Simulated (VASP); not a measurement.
# BAs (I-4m2) in VASP: further runs

BAs is run at these levels: r2SCAN; tasks: single point.

Program: VASP 6.6.1. These are calculated values, not measurements. Logs are shortened: lines on timing, memory, paths and dates and some standing lists are left out, and cuts for length are marked.

## Step 1: The cell of the first run

Symmetry: I-4m2, No. 119, tetragonal system. The conventional cell has a = 3.653 Å, b = 3.653 Å, c = 4.401 Å, α = 90.00°, β = 90.00°, γ = 90.00°. B (site symmetry -4m2) has 4 As at 2.13 Å within 2.8 Å. Within 2.8 Å of As (site symmetry -4m2) lie 4 B at 2.13 Å.

## Step 2: Single point, r2SCAN (strain +0.080 along x and y, -0.080 along z)

POSCAR reads:

```
BAs
1.0
    0.0000000000      2.5832705719      2.2005638205
    2.5832705719      0.0000000000      2.2005638205
    2.5832705719      2.5832705719      0.0000000000
B As
1 1
Direct
    0.0000000000      0.0000000000      0.0000000000
    0.7500000000      0.7500000000      0.7500000000
```

INCAR.step1 reads:

```
SYSTEM = BAs
ALGO = Normal ; EDIFF = 1E-4
ENCUT = 520 ; GGA = PE
ISMEAR = 0 ; LASPH = .True.
LCHARG = .False. ; LREAL = .False.
LWAVE = .True. ; NBANDS = 11
NELM = 100 ; PREC = Accurate
SIGMA = 0.05
```

INCAR.step2 reads:

```
SYSTEM = BAs
ALGO = Normal ; EDIFF = 1E-6
ENCUT = 520 ; ISIF = 2
ISMEAR = 0 ; ISTART = 1
LASPH = .True. ; LCHARG = .False.
LMIXTAU = .True. ; LREAL = .False.
LWAVE = .False. ; METAGGA = R2SCAN
NBANDS = 11 ; NELM = 100
PREC = Accurate ; SIGMA = 0.05
```

KPOINTS reads:

```
k-points
0
Gamma
  10 10 10
  0 0 0
```

Potentials or basis: VASP PAW PBE potentials, release 64 (B, As).

The run is started by

```
cat potpaw_PBE.64/B/POTCAR potpaw_PBE.64/As/POTCAR > POTCAR
cp INCAR.step1 INCAR
mpirun -np 1 vasp_std > vasp.out
cp INCAR.step2 INCAR
mpirun -np 1 vasp_std > vasp.out
```

OUTCAR:

```text
SYSTEM = BAs
   EDIFF = 1E-6
   ENCUT = 520
   ISIF = 2
   ISMEAR = 0
   ISTART = 1
   LASPH = .True.
   LREAL = .False.
   METAGGA = R2SCAN
   NELM = 100
   PREC = Accurate

 ion  position               nearest neighbor table
   1  0.000  0.000  0.000-   2 2.13   2 2.13   2 2.13   2 2.13
   2  0.750  0.750  0.750-   1 2.13   1 2.13   1 2.13   1 2.13

  LATTYP: Found a body centered tetragonal cell.
 ALAT       =     3.6532962781
 C/A-ratio  =     1.2047004420

  Lattice vectors:

 A1 = (   0.0000000000,  -2.5832705719,  -2.2005638205)
 A2 = (   0.0000000000,   2.5832705719,  -2.2005638205)
 A3 = (   2.5832705719,   0.0000000000,   2.2005638205)

Analysis of symmetry for initial positions (statically):
=====================================================================
 Subroutine PRICEL returns:
 Original cell was already a primitive cell.

 Routine SETGRP: Setting up the symmetry group for a
 body centered tetragonal supercell.

 Subroutine GETGRP returns: Found  8 space group operations
 (whereof  8 operations were pure point group operations)
 out of a pool of 16 trial point group operations.

The static configuration has the point symmetry D_2d.

Analysis of symmetry for dynamics (positions and initial velocities):
=====================================================================
 Subroutine PRICEL returns:
 Original cell was already a primitive cell.

 Routine SETGRP: Setting up the symmetry group for a
 body centered tetragonal supercell.

 Subroutine GETGRP returns: Found  8 space group operations
 (whereof  8 operations were pure point group operations)
 out of a pool of 16 trial point group operations.

The dynamic configuration has the point symmetry D_2d.

 Subroutine INISYM returns: Found  8 space group operations
 (whereof  8 operations are pure point group operations),
 and found     1 'primitive' translations

----------------------------------------------------------------------------------------

                                     Primitive cell

  volume of cell :      29.3700

  direct lattice vectors                    reciprocal lattice vectors
     0.000000000  2.583270572  2.200563821    -0.193553089  0.193553089  0.227214496
     2.583270572  0.000000000  2.200563821     0.193553089 -0.193553089  0.227214496
     2.583270572  2.583270572  0.000000000     0.193553089  0.193553089 -0.227214496

  length of vectors
     3.393489056  3.393489056  3.653296278     0.355741513  0.355741513  0.355741513

  position of ions in fractional coordinates (direct lattice)
     0.000000000  0.000000000  0.000000000
     0.750000000  0.750000000  0.750000000

  ion indices of the primitive-cell ions
   primitive index   ion index
                 1           1
                 2           2

----------------------------------------------------------------------------------------

 KPOINTS: k-points

Automatic generation of k-mesh.
 Grid dimensions read from file:
 generate k-points for:   10   10   10

 Generating k-lattice:

  Cartesian coordinates                     Fractional coordinates (reciprocal lattice)
    -0.019355309  0.019355309  0.022721450     0.100000000  0.000000000  0.000000000
     0.019355309 -0.019355309  0.022721450     0.000000000  0.100000000  0.000000000
     0.019355309  0.019355309 -0.022721450     0.000000000  0.000000000  0.100000000

  Length of vectors
     0.035574151  0.035574151  0.035574151

  Shift w.r.t. Gamma in fractional coordinates (k-lattice)
     0.000000000  0.000000000  0.000000000

 Subroutine IBZKPT returns following result:
 ===========================================

 Found    102 irreducible k-points:

 Following reciprocal coordinates:
            Coordinates               Weight
  0.000000  0.000000  0.000000      1.000000
  0.100000  0.000000  0.000000      8.000000
  0.200000  0.000000  0.000000      8.000000
  0.300000 -0.000000  0.000000      8.000000
  0.400000  0.000000  0.000000      8.000000
  0.500000 -0.000000  0.000000      4.000000
[... 16 lines left out ...]
  0.300000  0.300000  0.000000      2.000000
  0.400000  0.300000  0.000000      8.000000
 [... further k-points ...]
   k-points           NKPTS =    102   k-points in BZ     NKDIM =    102   number of bands    NBANDS=     11
   number of dos      NEDOS =    301   number of ions     NIONS =      2
   total plane-waves  NPLWV =  21952
   dimension x,y,z NGX =    28 NGY =   28 NGZ =   28
   dimension x,y,z NGXF=    56 NGYF=   56 NGZF=   56
   ions per type =               1   1
   NGX,Y,Z   is equivalent  to a cutoff of  13.72, 13.72, 12.74 a.u.
   NGXF,Y,Z  is equivalent  to a cutoff of  27.43, 27.43, 25.48 a.u.
 SYSTEM =  BAs
   PREC   = accura    normal or accurate (medium, high low for compatibility)
   ISTART =      1    job   : 0-new  1-cont  2-samecut
   ICHARG =      0    charge: 1-file 2-atom 10-const
   ISPIN  =      1    spin polarized calculation?
   LNONCOLLINEAR =      F non collinear calculations
   LSORBIT =      F    spin-orbit coupling
   LASPH  =      T    aspherical Exc in radial PAW
   ENCUT  =  520.0 eV  38.22 Ry    6.18 a.u.   6.31  6.31  6.79*2*pi/ulx,y,z
   NELM   =    100;   NELMIN=  2; NELMDL=  0     # of ELM steps
   EDIFF  = 0.1E-05   stopping-criterion for ELM
   LREAL  =      F    real-space projection
   EDIFFG = 0.1E-04   stopping-criterion for IOM
   NSW    =      0    number of steps for IOM
   IBRION =     -1    ionic relax: 0-MD 1-quasi-New 2-CG
   NFREE  =      0    steps in history (QN), initial steepest desc. (CG)
   ISIF   =      2    stress and relaxation
   ISYM   =      2    0-nonsym 1-usesym 2-fastsym
   POTIM  = 0.5000    time-step for ionic-motion
   TEBEG  =    0.0;   TEEND  =   0.0 temperature during run
   PSTRESS=    0.0 pullay stress
   NELECT =       8.0000    total number of electrons
   NUPDOWN=      -1.0000    fix difference up-down
   EMIN   =  10.00;   EMAX   =-10.00  energy-range for DOS
   EFERMI =   0.00;   METHOD = LEGACY
   ISMEAR =     0;   SIGMA  =   0.05  broadening in eV -4-tet -1-fermi 0-gaus
   EFERMI_NEDOS =   21; number of points for ismear=-14 and -15
   IALGO  =     38    algorithm
   IMIX   =      4    mixing-type and parameters
     AMIX     =   0.40;   BMIX     =  1.00
     AMIX_MAG =   1.60;   BMIX_MAG =  1.00
  volume/ion in A,a.u.               =      14.68        99.10
  Fermi-wavevector in a.u.,A,eV,Ry     =   1.061215  2.005406 15.322586  1.126178
  Thomas-Fermi vector in A             =   2.196624
   LORBIT       =      0    0 simple, 1 ext, 2 COOP (PROOUT), +10 PAW based schemes
   METAGGA = R2SCAN    functional components
   LHFCALC =     F    Hartree Fock is set to
   AEXX    =    0.0000 exact exchange contribution
   IVDW    =     0    specifies the selected vdW correction
   LEPSILON=     F    determine dielectric tensor
   LRPA    =     F    only Hartree local field effects (RPA)
 non-spin polarized calculation
 Gauss-broadening in eV      SIGMA  =   0.05
  energy-cutoff  :      520.00
  volume of cell :       29.37
 maximum number of plane-waves:       803
 NGX is ok and might be reduce to    28

 number of electron       7.9999999 magnetization

 Free energy of the ion-electron system (eV)
  ---------------------------------------------------
  ext. energy  EPLUGINS =         0.00000000
  ---------------------------------------------------
  free energy    TOTEN  =       -21.92725599 eV

  energy without entropy =      -21.92703854  energy(sigma->0) =      -21.92714727

 E-fermi :   5.5809     XC(G=0): -10.8202

 val. band max:        5.5528253921   @ k =   0.1000   0.0000   0.0000
 cond. band min:       5.5939736420   @ k =   0.3000   0.3000   0.0000
 fundamental gap:      0.0411482499
 Fermi energy:         5.5808663228

 k-point     1 :       0.0000    0.0000    0.0000
  band No.  band energies     occupation
      1     -10.2183      2.00000
      2       4.7850      2.00000
      3       4.7850      2.00000
      4       6.1148      0.00000
      5       8.0082      0.00000
      6       9.1336      0.00000
      7       9.1336      0.00000
      8       9.1498      0.00000
      9      15.3722      0.00000
     10      16.3984      0.00000
     11      18.7385      0.00000

 k-point     2 :       0.1000    0.0000    0.0000
  band No.  band energies     occupation
      1     -10.0553      2.00000
      2       3.6926      2.00000
      3       4.4621      2.00000
      4       5.5528      1.57229
      5       8.0938      0.00000
      6       9.1892      0.00000
      7       9.4391      0.00000
      8      10.4451      0.00000
      9      15.9558      0.00000
     10      15.9808      0.00000
     11      17.4138      0.00000

 k-point     3 :       0.2000    0.0000    0.0000
  band No.  band energies     occupation
      1      -9.5754      2.00000
      2       1.4637      2.00000
      3       3.8045      2.00000
      4       4.9857      2.00000
      5       7.8344      0.00000
      6       9.8224      0.00000
      7       9.8596      0.00000
      8      12.3959      0.00000
      9      16.0541      0.00000
     10      16.1563      0.00000
     11      17.9482      0.00000
[... 267 lines left out ...]
 k-point    23 :       0.3000    0.3000    0.0000
  band No.  band energies     occupation
      1      -7.9568      2.00000
      2       0.6167      2.00000
      3       1.4059      2.00000
      4       1.4059      2.00000
      5       5.5940      0.71084
      6       9.1369      0.00000
      7      13.6241      0.00000
      8      13.6241      0.00000
      9      17.2435      0.00000
     10      19.1053      0.00000
     11      21.5695      0.00000

 k-point    24 :       0.4000    0.3000    0.0000
  band No.  band energies     occupation
      1      -7.1593      2.00000
      2      -0.9236      2.00000
      3       1.0379      2.00000
      4       1.1316      2.00000
      5       5.8503      0.00000
      6       8.3665      0.00000
      7      14.1165      0.00000
      8      14.1273      0.00000
      9      18.1645      0.00000
     10      20.5207      0.00000
     11      21.9011      0.00000

 [... further k-points ...]

------------------------ aborting loop because EDIFF is reached ----------------------------------------

  FORCE on cell =-STRESS in cart. coord.  units (eV):
  Direction    XX          YY          ZZ          XY          YZ          ZX
  --------------------------------------------------------------------------------------
  -------------------------------------------------------------------------------------
  Total       -3.1182387     -3.1182387      1.5131714      0.0000000     -0.0000000     -0.0000000
  in kB     -170.1046495   -170.1046495     82.5457943      0.0000000     -0.0000000     -0.0000000
  external PRESSURE =     -85.8878349 kB  Pullay stress =       0.0000000 kB

 VOLUME and BASIS-vectors are now :
 -----------------------------------------------------------------------------
  energy-cutoff  :      520.00
  volume of cell :       29.37
      direct lattice vectors                 reciprocal lattice vectors
     0.000000000  2.583270572  2.200563821    -0.193553089  0.193553089  0.227214496
     2.583270572  0.000000000  2.200563821     0.193553089 -0.193553089  0.227214496
     2.583270572  2.583270572  0.000000000     0.193553089  0.193553089 -0.227214496

 POSITION                                       TOTAL-FORCE (eV/Angst)
 -----------------------------------------------------------------------------------
      0.00000      0.00000      0.00000        -0.000000     -0.000000      0.000000
      3.87491      3.87491      3.30085         0.000000      0.000000     -0.000000
 -----------------------------------------------------------------------------------
    total drift:                               -0.000000     -0.000000      0.000000

  FREE ENERGIE OF THE ION-ELECTRON SYSTEM (eV)
  ---------------------------------------------------
  free  energy   TOTEN  =       -21.9272559912 eV

  energy  without entropy=      -21.9270385440  energy(sigma->0) =      -21.92714727
```

Wall time 2 min (1 thread of AMD EPYC 7R13 (Zen 3), shared host); peak memory 0.16 GiB.

Results:

* Free energy: -21.9273 eV
* Pressure: -8.6 GPa
* Band gap on the k mesh: zero (bands 4 and 5 overlap by 0.77 eV)

Levels at points of the mesh, in eV from the Fermi level:
| k point | band 1 | band 2 | band 3 | band 4 | band 5 | band 6 | band 7 | band 8 | band 9 |
| --- | --- | --- | --- | --- | --- | --- | --- | --- | --- |
| (0.00, 0.00, 0.00) | -15.80 | -0.80 | -0.80 | 0.53 | 2.43 | 3.55 | 3.55 | 3.57 | 9.79 |
| (0.50, 0.00, 0.00) | -13.01 | -9.00 | -2.94 | -1.36 | 1.41 | 4.06 | 5.89 | 9.35 | 12.12 |
| (0.50, 0.50, 0.00) | -10.98 | -8.09 | -5.21 | -5.21 | 0.22 | 0.26 | 11.08 | 11.08 | 13.50 |
| (0.50, 0.00, 0.50) | -12.10 | -9.36 | -3.83 | -3.60 | 2.10 | 2.15 | 9.44 | 10.75 | 11.61 |

Caveat: the cell differs from its parent crystal (strain +0.080 along x and y, -0.080 along z); the stress differs along the axes, from -17 to 8 GPa; semilocal functionals underestimate gaps, and a narrow one can read as zero; the PAW data sets were made with another functional, which shifts forces and pressure a little.

## Step 3: Single point, r2SCAN (strain +0.000 along x and y, +0.080 along z)

POSCAR reads:

```
BAs
1.0
    0.0000000000      2.3919171962      2.5832705719
    2.3919171962      0.0000000000      2.5832705719
    2.3919171962      2.3919171962      0.0000000000
B As
1 1
Direct
    0.0000000000      0.0000000000      0.0000000000
    0.7500000000      0.7500000000      0.7500000000
```

INCAR.step1 reads:

```
PREC = Accurate
ENCUT = 520
ISMEAR = 0
SIGMA = 0.05
LREAL = F
LASPH = T
NELM = 100
NBANDS = 11
GGA = PE
ALGO = Normal
EDIFF = 1E-4
LWAVE = T
LCHARG = F
```

INCAR.step2 reads:

```
PREC = Accurate
ENCUT = 520
EDIFF = 1E-6
ISMEAR = 0
SIGMA = 0.05
LREAL = F
LASPH = T
NELM = 100
ALGO = Normal
ISIF = 2
LWAVE = F
LCHARG = F
METAGGA = R2SCAN
LMIXTAU = T
NBANDS = 11
ISTART = 1
```

KPOINTS reads:

```
Automatic mesh
0
Gamma
  10 10 10
```

Potentials or basis: VASP PAW PBE potentials, release 64 (B, As).

The run is started by

```
cat potpaw_PBE.64/B/POTCAR potpaw_PBE.64/As/POTCAR > POTCAR
cp INCAR.step1 INCAR
mpirun -np 1 vasp_std > vasp.out
cp INCAR.step2 INCAR
mpirun -np 1 vasp_std > vasp.out
```

Run time: 2 min. Hardware: 1 thread of AMD EPYC 7R13 (Zen 3), shared host; peak memory 0.16 GiB.

It converged, with:

```yaml
Free_energy: -22.1112 eV
Pressure: -9.1 GPa
Band_gap_on_the_k_mesh: 0.87 eV (least direct gap 2.94 eV)
```

Stress tensor (GPa, compression positive):
```
 -3.27   0.00   0.00
  0.00  -3.27   0.00
  0.00   0.00 -20.74
```

Levels at points of the mesh, in eV from the valence-band top:
| k point | band 1 | band 2 | band 3 | band 4 | band 5 | band 6 | band 7 | band 8 |
| --- | --- | --- | --- | --- | --- | --- | --- | --- |
| (0.00, 0.00, 0.00) | -15.68 | -0.82 | 0.00 | 0.00 | 2.94 | 2.94 | 3.47 | 3.73 |
| (0.50, 0.00, 0.00) | -12.94 | -8.91 | -2.52 | -1.59 | 1.94 | 4.72 | 4.97 | 9.16 |
| (0.50, 0.50, 0.00) | -12.04 | -9.25 | -3.74 | -3.74 | 2.04 | 2.15 | 10.98 | 10.98 |
| (0.50, 0.00, 0.50) | -11.45 | -8.67 | -4.51 | -4.37 | 1.16 | 1.19 | 10.42 | 11.35 |

Caveat: the cell differs from its parent crystal (strain +0.000 along x and y, +0.080 along z); the stress differs along the axes, from -21 to -3 GPa; the PAW data sets were made with another functional, which shifts forces and pressure a little. A k mesh can miss the band edges.

[end of part 1 of 2]

The gap in the log of VASP goes by the Fermi energy; the results here count the filled bands.